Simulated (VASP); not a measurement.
# KCl (I4/mmm) in VASP: notebook

KCl is run at these levels: PBEsol; tasks: single point.

All numbers are computed with VASP 6.6.1; they aren't measurements. Logs are shortened: lines on timing, memory, paths and dates and some standing lists are left out, and cuts for length are marked.

## 1. The cell of the first run

It takes space group I4/mmm (No. 139, tetragonal). Conventional cell: a = 4.370 Å, b = 4.370 Å, c = 6.262 Å, α = 90.00°, β = 90.00°, γ = 90.00°. Within 4.1 Å of K (site symmetry 4/mmm) lie 6 Cl at 3.09 to 3.13 Å. Within 4.1 Å of Cl (site symmetry 4/mmm) lie 6 K at 3.09 to 3.13 Å.

## 2. Single point, PBEsol (in-plane strain -0.01, then relaxed in part)

The input, INCAR:

```
SYSTEM = KCl
ALGO = Normal
EDIFF = 1E-6
ENCUT = 500
GGA = PS
GGA_COMPAT = .FALSE.
ISIF = 2
ISMEAR = 0
LASPH = .TRUE.
LCHARG = .FALSE.
LREAL = .FALSE.
LWAVE = .FALSE.
NBANDS = 15
NELM = 120
PREC = Accurate
SIGMA = 0.01
```

The input, KPOINTS:

```
k-points
0
G
  6 6 6
  0 0 0
```

The input, POSCAR:

```
KCl
1.0
    3.0900648053      3.0900648053      0.0000000000
   -3.0900648053      3.0900648053      0.0000000000
    0.0000000000      3.0900648053      3.1309359034
K Cl
1 1
Direct
    0.0000000000      0.0000000000      0.0000000000
    0.5000000000      0.5000000000      0.0000000000
```

Potentials or basis: VASP PAW PBE potentials, release 64 (K_sv, Cl).

The run is started by

```bash
$ cat potpaw_PBE.64/K_sv/POTCAR potpaw_PBE.64/Cl/POTCAR > POTCAR
$ mpirun -np 1 vasp_std > vasp.out
```

OUTCAR:

```text
SYSTEM = KCl
   EDIFF = 1E-6
   ENCUT = 500
   GGA = PS
   ISIF = 2
   ISMEAR = 0
   LASPH = .TRUE.
   LREAL = .FALSE.
   NELM = 120
   PREC = Accurate

 ion  position               nearest neighbor table
   1  0.000  0.000  0.000-   2 3.09   2 3.09   2 3.09   2 3.09   2 3.13   2 3.13
   2  0.500  0.500  0.000-   1 3.09   1 3.09   1 3.09   1 3.09   1 3.13   1 3.13

  LATTYP: Found a body centered tetragonal cell.
 ALAT       =     4.3700115563
 C/A-ratio  =     1.4329188210

  Lattice vectors:

 A1 = (   3.0900648053,   0.0000000000,  -3.1309359034)
 A2 = (  -3.0900648053,   0.0000000000,  -3.1309359034)
 A3 = (   0.0000000000,   3.0900648053,   3.1309359034)

Analysis of symmetry for initial positions (statically):
=====================================================================
 Subroutine PRICEL returns:
 Original cell was already a primitive cell.

 Routine SETGRP: Setting up the symmetry group for a
 body centered tetragonal supercell.

 Subroutine GETGRP returns: Found 16 space group operations
 (whereof 16 operations were pure point group operations)
 out of a pool of 16 trial point group operations.

The static configuration has the point symmetry D_4h.

Analysis of symmetry for dynamics (positions and initial velocities):
=====================================================================
 Subroutine PRICEL returns:
 Original cell was already a primitive cell.

 Routine SETGRP: Setting up the symmetry group for a
 body centered tetragonal supercell.

 Subroutine GETGRP returns: Found 16 space group operations
 (whereof 16 operations were pure point group operations)
 out of a pool of 16 trial point group operations.

The dynamic configuration has the point symmetry D_4h.

 Subroutine INISYM returns: Found 16 space group operations
 (whereof 16 operations are pure point group operations),
 and found     1 'primitive' translations

----------------------------------------------------------------------------------------

                                     Primitive cell

  volume of cell :      59.7915

  direct lattice vectors                    reciprocal lattice vectors
     3.090064805  3.090064805  0.000000000     0.161808904  0.161808904 -0.159696658
    -3.090064805  3.090064805  0.000000000    -0.161808904  0.161808904 -0.159696658
     0.000000000  3.090064805  3.130935903     0.000000000  0.000000000  0.319393316

  length of vectors
     4.370011556  4.370011556  4.399006721     0.279047067  0.279047067  0.319393316

  position of ions in fractional coordinates (direct lattice)
     0.000000000  0.000000000  0.000000000
     0.500000000  0.500000000  0.000000000

  ion indices of the primitive-cell ions
   primitive index   ion index
                 1           1
                 2           2

----------------------------------------------------------------------------------------

 KPOINTS: k-points

Automatic generation of k-mesh.
 Grid dimensions read from file:
 generate k-points for:    6    6    6

 Generating k-lattice:

  Cartesian coordinates                     Fractional coordinates (reciprocal lattice)
     0.026968151  0.026968151 -0.026616110     0.166666667  0.000000000  0.000000000
    -0.026968151  0.026968151 -0.026616110     0.000000000  0.166666667  0.000000000
     0.000000000  0.000000000  0.053232219     0.000000000  0.000000000  0.166666667

  Length of vectors
     0.046507844  0.046507844  0.053232219

  Shift w.r.t. Gamma in fractional coordinates (k-lattice)
     0.000000000  0.000000000  0.000000000

 Subroutine IBZKPT returns following result:
 ===========================================

 Found     30 irreducible k-points:

 Following reciprocal coordinates:
            Coordinates               Weight
  0.000000  0.000000  0.000000      1.000000
  0.166667  0.000000  0.000000      8.000000
  0.333333  0.000000  0.000000      8.000000
  0.500000  0.000000  0.000000      4.000000
  0.166667  0.166667  0.000000      8.000000
  0.333333  0.166667  0.000000     16.000000
[... 16 lines left out ...]
 -0.333333 -0.333333  0.166667      4.000000
 -0.166667 -0.333333  0.166667     16.000000
 [... further k-points ...]
   k-points           NKPTS =     30   k-points in BZ     NKDIM =     30   number of bands    NBANDS=     15
   number of dos      NEDOS =    301   number of ions     NIONS =      2
   total plane-waves  NPLWV =  32768
   dimension x,y,z NGX =    32 NGY =   32 NGZ =   32
   dimension x,y,z NGXF=    64 NGYF=   64 NGZF=   64
   ions per type =               1   1
   NGX,Y,Z   is equivalent  to a cutoff of  12.17, 12.17, 12.09 a.u.
   NGXF,Y,Z  is equivalent  to a cutoff of  24.35, 24.35, 24.19 a.u.
 SYSTEM =  KCl
   PREC   = accura    normal or accurate (medium, high low for compatibility)
   ISTART =      0    job   : 0-new  1-cont  2-samecut
   ICHARG =      2    charge: 1-file 2-atom 10-const
   ISPIN  =      1    spin polarized calculation?
   LNONCOLLINEAR =      F non collinear calculations
   LSORBIT =      F    spin-orbit coupling
   LASPH  =      T    aspherical Exc in radial PAW
   ENCUT  =  500.0 eV  36.75 Ry    6.06 a.u.   7.97  7.97  8.02*2*pi/ulx,y,z
   NELM   =    120;   NELMIN=  2; NELMDL= -5     # of ELM steps
   EDIFF  = 0.1E-05   stopping-criterion for ELM
   LREAL  =      F    real-space projection
   EDIFFG = 0.1E-04   stopping-criterion for IOM
   NSW    =      0    number of steps for IOM
   IBRION =     -1    ionic relax: 0-MD 1-quasi-New 2-CG
   NFREE  =      0    steps in history (QN), initial steepest desc. (CG)
   ISIF   =      2    stress and relaxation
   ISYM   =      2    0-nonsym 1-usesym 2-fastsym
   POTIM  = 0.5000    time-step for ionic-motion
   TEBEG  =    0.0;   TEEND  =   0.0 temperature during run
   PSTRESS=    0.0 pullay stress
   NELECT =      16.0000    total number of electrons
   NUPDOWN=      -1.0000    fix difference up-down
   EMIN   =  10.00;   EMAX   =-10.00  energy-range for DOS
   EFERMI =   0.00;   METHOD = LEGACY
   ISMEAR =     0;   SIGMA  =   0.01  broadening in eV -4-tet -1-fermi 0-gaus
   EFERMI_NEDOS =   21; number of points for ismear=-14 and -15
   IALGO  =     38    algorithm
   IMIX   =      4    mixing-type and parameters
     AMIX     =   0.40;   BMIX     =  1.00
     AMIX_MAG =   1.60;   BMIX_MAG =  1.00
  volume/ion in A,a.u.               =      29.90       201.75
  Fermi-wavevector in a.u.,A,eV,Ry     =   1.054958  1.993581 15.142410  1.112936
  Thomas-Fermi vector in A             =   2.190138
   LORBIT       =      0    0 simple, 1 ext, 2 COOP (PROOUT), +10 PAW based schemes
   GGA     = PS    functional components
   LHFCALC =     F    Hartree Fock is set to
   AEXX    =    0.0000 exact exchange contribution
   IVDW    =     0    specifies the selected vdW correction
   LEPSILON=     F    determine dielectric tensor
   LRPA    =     F    only Hartree local field effects (RPA)
 non-spin polarized calculation
 Gauss-broadening in eV      SIGMA  =   0.01
  energy-cutoff  :      500.00
  volume of cell :       59.79
 maximum number of plane-waves:      1536
   NGX = 15   NGY = 15   NGZ = 17

 number of electron      16.0000000 magnetization

 Free energy of the ion-electron system (eV)
  ---------------------------------------------------
  ext. energy  EPLUGINS =         0.00000000
  ---------------------------------------------------
  free energy    TOTEN  =        -7.02049000 eV

  energy without entropy =       -7.02049000  energy(sigma->0) =       -7.02049000

 E-fermi :  -1.6827     XC(G=0):  -7.8993

 val. band max:       -1.7348649078   @ k =   0.0000   0.0000   0.0000
 cond. band min:       3.4158088382   @ k =   0.0000   0.0000   0.0000
 fundamental gap:      5.1506737460
 Fermi energy:        -1.6827121424

 k-point     1 :       0.0000    0.0000    0.0000
  band No.  band energies     occupation
      1     -28.6854      2.00000
      2     -13.8796      2.00000
      3     -12.2134      2.00000
      4     -12.2134      2.00000
      5     -12.2122      2.00000
      6      -1.7462      2.00000
      7      -1.7349      2.00000
      8      -1.7349      2.00000
      9       3.4158      0.00000
     10       6.5084      0.00000
     11       6.5984      0.00000
     12       6.5984      0.00000
     13       7.4493      0.00000
     14       7.5114      0.00000
     15      11.1438      0.00000

 k-point     2 :       0.1667    0.0000    0.0000
  band No.  band energies     occupation
      1     -28.6820      2.00000
      2     -13.9351      2.00000
      3     -12.2159      2.00000
      4     -12.2155      2.00000
      5     -12.1422      2.00000
      6      -2.0883      2.00000
      7      -1.8396      2.00000
      8      -1.8339      2.00000
      9       4.0830      0.00000
     10       6.3857      0.00000
     11       6.9051      0.00000
     12       6.9577      0.00000
     13       7.8482      0.00000
     14       7.9176      0.00000
     15      12.1513      0.00000

 k-point     3 :       0.3333    0.0000    0.0000
  band No.  band energies     occupation
      1     -28.6751      2.00000
      2     -14.0351      2.00000
      3     -12.2226      2.00000
      4     -12.2195      2.00000
      5     -12.0105      2.00000
      6      -2.6572      2.00000
      7      -2.0222      2.00000
      8      -2.0201      2.00000
      9       5.3115      0.00000
     10       6.5022      0.00000
     11       7.8980      0.00000
     12       7.9376      0.00000
     13       8.8520      0.00000
     14       8.9419      0.00000
     15      11.3074      0.00000
[... 343 lines left out ...]
 k-point    23 :      -0.3333   -0.3333    0.1667
  band No.  band energies     occupation
      1     -28.6675      2.00000
      2     -13.8511      2.00000
      3     -12.3612      2.00000
      4     -12.3050      2.00000
      5     -12.1509      2.00000
      6      -2.3439      2.00000
      7      -2.2160      2.00000
      8      -2.1346      2.00000
      9       5.3905      0.00000
     10       7.2109      0.00000
     11       7.4077      0.00000
     12       8.5243      0.00000
     13       9.3528      0.00000
     14      10.0880      0.00000
     15      10.7447      0.00000

 k-point    24 :      -0.1667   -0.3333    0.1667
  band No.  band energies     occupation
      1     -28.6687      2.00000
      2     -13.9342      2.00000
      3     -12.3061      2.00000
      4     -12.2852      2.00000
      5     -12.0817      2.00000
      6      -2.5240      2.00000
      7      -2.2172      2.00000
      8      -2.1340      2.00000
      9       6.1620      0.00000
     10       6.4177      0.00000
     11       8.0860      0.00000
     12       8.3516      0.00000
     13       9.5675      0.00000
     14      10.2583      0.00000
     15      10.3176      0.00000

 [... further k-points ...]

------------------------ aborting loop because EDIFF is reached ----------------------------------------

  FORCE on cell =-STRESS in cart. coord.  units (eV):
  Direction    XX          YY          ZZ          XY          YZ          ZX
  --------------------------------------------------------------------------------------
  -------------------------------------------------------------------------------------
  Total        0.2119007      0.2119007      0.0130117      0.0000000     -0.0000000     -0.0000000
  in kB        5.6781084      5.6781084      0.3486636      0.0000000     -0.0000000     -0.0000000
  external PRESSURE =       3.9016268 kB  Pullay stress =       0.0000000 kB

 VOLUME and BASIS-vectors are now :
 -----------------------------------------------------------------------------
  energy-cutoff  :      500.00
  volume of cell :       59.79
      direct lattice vectors                 reciprocal lattice vectors
     3.090064805  3.090064805  0.000000000     0.161808904  0.161808904 -0.159696658
    -3.090064805  3.090064805  0.000000000    -0.161808904  0.161808904 -0.159696658
     0.000000000  3.090064805  3.130935903     0.000000000  0.000000000  0.319393316

 POSITION                                       TOTAL-FORCE (eV/Angst)
 -----------------------------------------------------------------------------------
      0.00000      0.00000      0.00000         0.000000      0.000000      0.000000
      0.00000      3.09006      0.00000        -0.000000     -0.000000      0.000000
 -----------------------------------------------------------------------------------
    total drift:                                0.000000     -0.000000     -0.000000

  FREE ENERGIE OF THE ION-ELECTRON SYSTEM (eV)
  ---------------------------------------------------
  free  energy   TOTEN  =        -7.0204900031 eV

  energy  without entropy=       -7.0204900031  energy(sigma->0) =       -7.02049000
```

It took 33 s on 1 thread of AMD EPYC 7R13, shared host; peak memory 0.18 GiB.

Results:

* Free energy: -7.0205 eV
* Pressure: 0.4 GPa
* Band gap on the k mesh: 5.15 eV

Caveat: the cell differs from its parent crystal (in-plane strain -0.01, then relaxed in part); the PAW data sets were made with another functional, which shifts forces and pressure a little.

## 3. Single point, PBEsol (in-plane strain -0.01)

The input, INCAR:

```
ALGO = Normal
EDIFF = 1E-6
ENCUT = 500
GGA = PS
GGA_COMPAT = False
ISIF = 2
ISMEAR = 0
LASPH = True
LCHARG = True
LELF = True
LREAL = False
LVHAR = True
LWAVE = False
NBANDS = 15
NELM = 120
PREC = Accurate
SIGMA = 0.01
```

The input, KPOINTS:

```
k-points
0
Gamma
  6 6 6
```

POSCAR: that of step 2 with these lines changed.

```diff
@@ -4,3 +4,3 @@
    -3.0900648053      3.0900648053      0.0000000000
-    0.0000000000      3.0900648053      3.1309359034
+    0.0000000000      3.0900648053      3.1400052466
 K Cl
```

Potentials or basis: VASP PAW PBE potentials, release 64 (K_sv, Cl).

The run is started by

```bash
$ cat potpaw_PBE.64/K_sv/POTCAR potpaw_PBE.64/Cl/POTCAR > POTCAR
$ mpirun -np 1 vasp_std > vasp.out
```

Wall time 33 s (1 thread of AMD EPYC 7R13, shared host); peak memory 0.18 GiB.

It converged, with:

* Free energy: -7.0205 eV
* Pressure: 0.3 GPa
* Band gap on the k mesh: 5.14 eV

Stress tensor (GPa, compression positive):
```
 0.55  0.00  0.00
 0.00  0.55  0.00
 0.00  0.00 -0.09
```

Levels at points of the mesh, in eV from the valence-band top:
```tsv
k point	band 4	band 5	band 6	band 7	band 8	band 9	band 10	band 11	band 12	band 13
(0.00, 0.00, 0.00)	-10.49	-10.48	-0.01	0.00	0.00	5.14	8.23	8.34	8.34	9.17
(0.50, 0.00, 0.00)	-10.49	-10.22	-1.16	-0.37	-0.37	7.52	8.63	10.58	10.61	11.36
(0.50, 0.50, 0.00)	-10.56	-10.55	-0.70	-0.25	-0.25	6.35	8.40	10.15	10.27	10.72
(0.00, 0.00, 0.50)	-10.55	-10.55	-0.73	-0.23	-0.23	6.37	8.38	10.06	10.22	10.72
```

Caveat: the cell differs from its parent crystal (in-plane strain -0.01); the PAW data sets were made with another functional, which shifts forces and pressure a little.

## 4. Single point, PBEsol (in-plane strain -0.005, then relaxed in part)

The input, INCAR:

```
PREC = Accurate
ENCUT = 500
EDIFF = 1E-6
ISMEAR = 0
SIGMA = 0.01
LREAL = F
LASPH = T
NELM = 120
ALGO = Normal
ISIF = 2
LWAVE = F
LCHARG = F
GGA = PS
NBANDS = 15
GGA_COMPAT = F
```

The input, KPOINTS:

```
Automatic mesh
0
Gamma
  6 6 6
```

The input, POSCAR:

```
KCl
1.0
    3.1056711932      3.1056711932      0.0000000000
   -3.1056711932      3.1056711932      0.0000000000
    0.0000000000      3.1056711932      3.1289382397
K Cl
1 1
Direct
    0.0000000000      0.0000000000      0.0000000000
    0.5000000000      0.5000000000      0.0000000000
```

The run is started by

```bash
$ cat potpaw_PBE.64/K_sv/POTCAR potpaw_PBE.64/Cl/POTCAR > POTCAR
$ mpirun -np 1 vasp_std > vasp.out
```

It took 30 s on 1 thread of AMD EPYC 7R13, shared host; peak memory 0.18 GiB.

The run converged. Its results:

```
Free energy            : -7.0223 eV
Pressure               : 0.2 GPa
Band gap on the k mesh : 5.12 eV
```

Stress tensor (GPa, compression positive):
```
0.29 0.00 0.00
0.00 0.29 0.00
0.00 0.00 0.00
```

Levels at points of the mesh, in eV from the valence-band top:
| k point | band 6 | band 7 | band 8 | band 9 | band 10 | band 11 |
| --- | --- | --- | --- | --- | --- | --- |
| (0.00, 0.00, 0.00) | -0.01 | 0.00 | 0.00 | 5.12 | 8.27 | 8.32 |
| (0.50, 0.00, 0.00) | -1.15 | -0.36 | -0.36 | 7.51 | 8.61 | 10.57 |
| (0.50, 0.50, 0.00) | -0.69 | -0.24 | -0.24 | 6.36 | 8.37 | 10.10 |
| (0.00, 0.00, 0.50) | -0.71 | -0.23 | -0.23 | 6.37 | 8.36 | 10.05 |

Caveat: the cell differs from its parent crystal (in-plane strain -0.005, then relaxed in part); the PAW data sets were made with another functional, which shifts forces and pressure a little.

## 5. The runs side by side

| cell | gap on the mesh (eV) | pressure (GPa) |
| --- | --- | --- |
| a = 4.370, b = 4.370, c = 4.399 Å, angles 60.2, 60.2, 90.0°, 2 atoms | 5.15 | 0.4 |
| a = 4.370, b = 4.370, c = 4.405 Å, angles 60.3, 60.3, 90.0°, 2 atoms | 5.14 | 0.3 |
| a = 4.392, b = 4.392, c = 4.409 Å, angles 60.1, 60.1, 90.0°, 2 atoms | 5.12 | 0.2 |

Alike in all rows: task single point; level PBEsol; potentials or basis VASP PAW PBE potentials, release 64 (K_sv, Cl); no spin polarisation; k mesh 6 × 6 × 6; cutoff (eV) 500; smearing gaussian 0.01 eV.

Caveats: the PAW data sets were made with another functional, which shifts forces and pressure a little.

Total energies depend on the potentials used, so only differences within one code and one set of settings carry meaning.
